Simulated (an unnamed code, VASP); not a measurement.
**Ga in VASP and in the unnamed code**

File INCAR:

```
PREC     = Accurate       # precision mode
ENCUT    = 500            # plane-wave cutoff, eV
EDIFF    = 1E-6           # SCF threshold, eV
ISMEAR   = -1             # smearing method
SIGMA    = 0.1            # smearing width, eV
LREAL    = False          # projectors in reciprocal space
LASPH    = True           # aspherical terms in the spheres
NELM     = 120            # most SCF steps
ALGO     = Normal         # electronic algorithm
ISIF     = 2              # what is computed and relaxed
LWAVE    = False          # write WAVECAR
LCHARG   = False          # write CHGCAR
GGA      = CA             # functional
NBANDS   = 20             # bands
GGA_COMPAT= False
```

The input KPOINTS:

```
regular mesh
0
Gamma
  14 14 11
```

Contents of POSCAR:

```
Ga
1.0
    1.3560261935     -3.8729045446     -0.0407396535
    1.3560261935      3.8729045446     -0.0407396535
   -0.2132505211      0.0000000000      3.3071745849
Ga
2
Direct
    0.8660623420      0.1339376580      0.2500000000
    0.1339376580      0.8660623420      0.7500000000
```

Input for the unnamed code:

```yaml
crystal:
  lattice:
    - [1.3560261935, -3.8729045446, -0.0407396535]
    - [1.3560261935, 3.8729045446, -0.0407396535]
    - [-0.2132505211, 0.0, 3.3071745849]
  atoms:
    - { symbol: Ga, position: [0.866062342, 0.133937658, 0.25] }
    - { symbol: Ga, position: [0.133937658, 0.866062342, 0.75] }
hamiltonian:
  xc: lda
  pseudopotentials:
    kind: paw
    paw:
      Ga: "pseudopotentials/Ga.paw"
basis:
  ecutwfc: 420
  fft_grid_basis: typed
kpoints:
  mp_grid: { grid: [14, 14, 11], shift: [0, 0, 0] }
magnetization:
  spin_polarized: false
scf:
  occupations: { method: fermi_dirac, width: 0.1 }
  lower_state_search: "off"
output:
  stress: true
```

Alike in both runs: task single point; functional LDA; k mesh 14 × 14 × 11; occupations fermi-dirac, width 0.1 eV; no spin polarisation.

|  | VASP | unnamed code |
| --- | --- | --- |
| version | VASP 6.6.1 | unnamed code |
| potentials or method | VASP PAW LDA potentials, release 64 (Ga_d) | plane waves (420 eV) with PAW, scalar-relativistic |
| plane-wave cutoff (eV) | 500 | 420 |
| valence electrons in the cell | 26 | 26 |

The unnamed code gave:

| Property | Result |
| --- | --- |
| pressure (GPa) | 0.0 |
| traceless stress, the component that is largest in VASP (GPa) | -0.62 |

Problem. Estimate VASP's values.

Solution. Pressure (GPa): 0.1; traceless stress, the component that is largest in VASP (GPa): -0.66.

The unnamed code warns that its potentials were made for another functional, while VASP's fit it. LDA's correlation is that of Perdew and Zunger in VASP and of Perdew and Wang (1992) in the unnamed code.
